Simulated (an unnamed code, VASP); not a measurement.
## Nb4N: VASP beside the unnamed code

```
Nb N
1.0
     3.31112    0.00000    0.00000
     0.00000    3.31112    0.00000
     0.00000    0.00000   21.79930
Nb N
4 1
Cartesian
  1.6556 1.6556 4.0000
  0.0000 0.0000 5.6556
  1.6556 1.6556 7.2742
  0.0000 0.0000 8.7993
  0.0000 0.0000 12.9093
```

Alike in both runs: task single point; functional PBE; k mesh 8 × 8 × 1; occupations gaussian, width 0.1 eV; collinear spin.

|  | VASP | unnamed code |
| --- | --- | --- |
| version | VASP 6.6.1 | unnamed code |
| potentials or method | VASP PAW PBE potentials, release 64 (Nb_sv, N) | scalar-relativistic, plane waves, PAW |
| plane-wave cutoff (eV) | 520 | 420 |
| valence electrons in the cell | 57 | 57 |

```tsv
	VASP	unnamed code	unnamed code less VASP
gap on the k mesh at the Fermi level (eV)	none	none	-
rms of the force components (eV/Å)	0.278	0.268	-0.0101
net moment per atom (μB)	0.54	0.46	-0.077
size of the moment on the site where the two differ most (μB)	1.90	2.77	+0.864
```

Site moments also hang on the region over which each program counts them. Atom by atom the forces differ by 0.014 eV/Å (rms over components). A gap of «none» marks a metal or a gap that the smearing closes. The unnamed code's warnings: vacuum density over bound.

How long it took:

|  | VASP | unnamed code |
| --- | --- | --- |
| wall time | not given | 63 s |
| run on | 1 core | 1 thread |
| processor | virtual AMD Turin | Arm Neoverse V1 |
| launch command | `mpirun -np 1 vasp_std > vasp.out` | `dft run input.yaml --threads 1 --pin off --max-ram 3072MiB --backend cpu --events-out ev --progress --plain --runs-dir out` |

Each time is that of a single run on a host shared with other jobs, which can slow it. A run may also have computed things that aren't shown. The unnamed code was a development build. These times show the scale of the cost.
